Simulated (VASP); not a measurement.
The system is SiB.

```
Si B
1.0
     3.58948    0.00000    0.00000
     0.00000    3.79308    0.00000
     0.00000    0.00000    4.15777
Si B
2 2
Direct
  0.00000 0.00000 0.50336
  0.50000 0.50000 0.49664
  0.00000 0.00000 0.02187
  0.50000 0.50000 0.97813
```

The cell was generated, and may not be a known phase.

| Item | Value |
| --- | --- |
| Program | VASP 6.6.1 |
| Task | relaxation of cell and atoms |
| Functional | PBE |
| Potentials or basis | VASP PAW PBE potentials, release 64 (Si, B) |
| Cutoff | 500 eV |
| k mesh | 6 × 5 × 5 |
| Occupations | gaussian, width 0.2 eV |
| Spin | no spin polarisation |

At the start: pressure -11.4 GPa; volume 14.15 Å³/atom.

**Question.** How do energy, volume and symmetry change on relaxing?

**Answer.** Over 6 steps the energy falls by 132.3 meV/atom and the volume is 11.93 Å³/atom (-15.7 %); space group Pmmn (No. 59, to 0.1 Å) before and after.

Step by step:
| step | energy change (eV) | largest force (eV/Å) | pressure (GPa) | volume (Å³) |
| --- | --- | --- | --- | --- |
| 1 | 0.0000 | 1.2436 | -11.36 | 56.61 |
| 2 | -0.4734 | 0.4790 | 0.11 | 48.77 |
| 3 | -0.4735 | 0.4430 | -0.25 | 48.92 |
| 4 | -0.5200 | 0.0578 | 0.03 | 47.43 |
| 5 | -0.5282 | 0.1097 | -0.27 | 47.87 |
| 6 | -0.5292 | 0.0581 | 0.25 | 47.73 |

Final structure:
```
CELL_PARAMETERS angstrom
3.32305 0.00000 0.00000
0.00000 3.50242 0.00000
0.00000 0.00000 4.10129
ATOMIC_POSITIONS crystal
Si 0.00000 0.00000 0.51106
Si 0.50000 0.50000 0.48894
B 0.00000 0.00000 0.00933
B 0.50000 0.50000 0.99067
```

Caveat: the volume moved by over 15 % at a fixed basis, so the end points are rough; the relaxation stopped at a loose force limit of 0.08 eV/Å, so its end isn't a converged minimum.

Time and hardware: the PBE cell relaxation behind this (4 atoms in its input) took 97 s on one MPI rank of Intel Xeon 8481C. Command: `mpirun -np 1 vasp_std > vasp.out`. The host was shared, so the time is rough.
